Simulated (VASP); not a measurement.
# In2WSe3: single point with PBE

The system is In2WSe3.

```
In W Se
1.0
     3.59034    2.07288    3.29804
    -3.59034    2.07288    3.29804
     0.00000   -4.14577    3.29804
In W Se
2 1 3
Direct
  0.35642 0.35642 0.35642
  0.64358 0.64358 0.64358
  0.00000 0.00000 0.00000
  0.50000 0.00000 0.00000
  0.00000 0.00000 0.50000
  0.00000 0.50000 0.00000
```

The cell was generated, and may not be a known phase.

```json
{
 "Program": "VASP 6.6.1",
 "Task": "single point",
 "Functional": "PBE",
 "Potentials or basis": "VASP PAW PBE potentials, release 64 (In_d, W_sv, Se)",
 "Cutoff": "500 eV",
 "k mesh": "3 × 3 × 3",
 "Occupations": "gaussian, width 0.15 eV",
 "Spin": "no spin polarisation",
 "Dipole correction": "no",
 "Further INCAR settings": "ALGO = Normal; EDIFF = 1e-06; NBANDS = 38"
}
```

```yaml
Pressure: 0.4 GPa
Largest_force: 0.058 eV/Å
Band_gap_on_the_k_mesh: zero (bands 29 and 30 overlap by 1.45 eV)
```

Forces in eV/Å, atoms in the order of the input:
```
In   0.000  0.000  0.058
In   0.000  0.000 -0.058
W    0.000  0.000  0.000
Se   0.000  0.000  0.000
Se   0.000  0.000  0.000
Se   0.000  0.000  0.000
```

Stress tensor (GPa, compression positive):
```
0.56 0.00 0.00
0.00 0.56 0.00
0.00 0.00 0.20
```

Levels at points of the mesh, in eV from the Fermi level:
```tsv
k point	band 26	band 27	band 28	band 29	band 30	band 31	band 32	band 33
(0.00, 0.00, 0.00)	-1.56	-1.55	-1.55	-1.38	-1.38	0.02	0.02	1.10
```

Wall time 51 s on 1 thread of Intel Xeon 8481C, on a shared host, peak memory 0.25 GiB.

Caveat: the k points lie up to 0.40 Å⁻¹ apart, too coarse for converged energies and pressures of a metal; spin-orbit coupling is left out, which moves the levels of the heavy elements.
